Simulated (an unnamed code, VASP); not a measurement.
Two plane-wave programs on FeNi3

File INCAR:

```
  ALGO = Fast
  EDIFF = 1E-7
  ENCUT = 520
  GGA = PE
  ISIF = 2
  ISMEAR = 0
  ISPIN = 2
  LASPH = T
  LCHARG = T
  LELF = T
  LMAXMIX = 4
  LORBIT = 11
  LREAL = F
  LVHAR = T
  LWAVE = F
  MAGMOM = 3.2 0.75 0.75 0.75
  NBANDS = 31
  NELM = 150
  PREC = Accurate
  SIGMA = 0.1
```

Contents of KPOINTS:

```
k-points
0
Gamma
  12 12 12
```

POSCAR

```
FeNi3
1.0
    3.3310824548      0.0000000000      0.0000000000
    0.0000000000      3.3310824548      0.0000000000
    0.0000000000      0.0000000000      3.3310824548
Fe Ni
1 3
Direct
    0.0000000000      0.0000000000      0.0000000000
    0.0000000000      0.5000000000      0.5000000000
    0.5000000000      0.5000000000      0.0000000000
    0.5000000000      0.0000000000      0.5000000000
```

Input for the unnamed code:

```yaml
crystal:
  lattice:
    - [3.3310824548, 0.0, 0.0]
    - [0.0, 3.3310824548, 0.0]
    - [0.0, 0.0, 3.3310824548]
  atoms:
    - { symbol: Fe, position: [0.0, 0.0, 0.0], spin: 3.2 }
    - { symbol: Ni, position: [0.0, 0.5, 0.5], spin: 0.75 }
    - { symbol: Ni, position: [0.5, 0.5, 0.0], spin: 0.75 }
    - { symbol: Ni, position: [0.5, 0.0, 0.5], spin: 0.75 }
basis:
  ecutwfc: 420
kpoints:
  mp_grid: { grid: [12, 12, 12] }
hamiltonian:
  xc: pbe
scf:
  occupations: { method: gaussian, width: 0.1 }
output:
  forces: true
  stress: true
  eigenvalues: true
  populations: true
magnetization:
  spin_polarized: true
```

Change from the starting cell: equal strain along all axes, cell held, atoms relaxed: -6.0 %.

Alike in both runs: task single point; functional PBE; k mesh 12 × 12 × 12; occupations gaussian, width 0.1 eV; collinear spin.

|  | VASP | unnamed code |
| --- | --- | --- |
| version | VASP 6.6.1 | unnamed code |
| potentials or method | VASP PAW PBE potentials, release 64 (Fe, Ni) | scalar-relativistic, plane waves, PAW |
| plane-wave cutoff (eV) | 520 | 420 |
| valence electrons in the cell | 38 | 70 |

The unnamed code gave:

- gap on the k mesh at the Fermi level (eV): none
- pressure (GPa): 56.9
- net moment per atom (μB): 1.15
- size of the moment on the site where the two differ most (μB): 0.67

Which values does VASP return?

gap on the k mesh at the Fermi level (eV): none; pressure (GPa): 56.1; net moment per atom (μB): 1.14; size of the moment on the site where the two differ most (μB): 0.60.

Site moments also hang on the region over which each program counts them. A gap of «none» marks a metal or a gap that the smearing closes. Both programs put the cell under a high pressure, so it lies far from rest at this level. VASP's potentials hold 38 valence electrons a cell and the unnamed code's 70, so a difference there can come from the potentials and not from the codes.
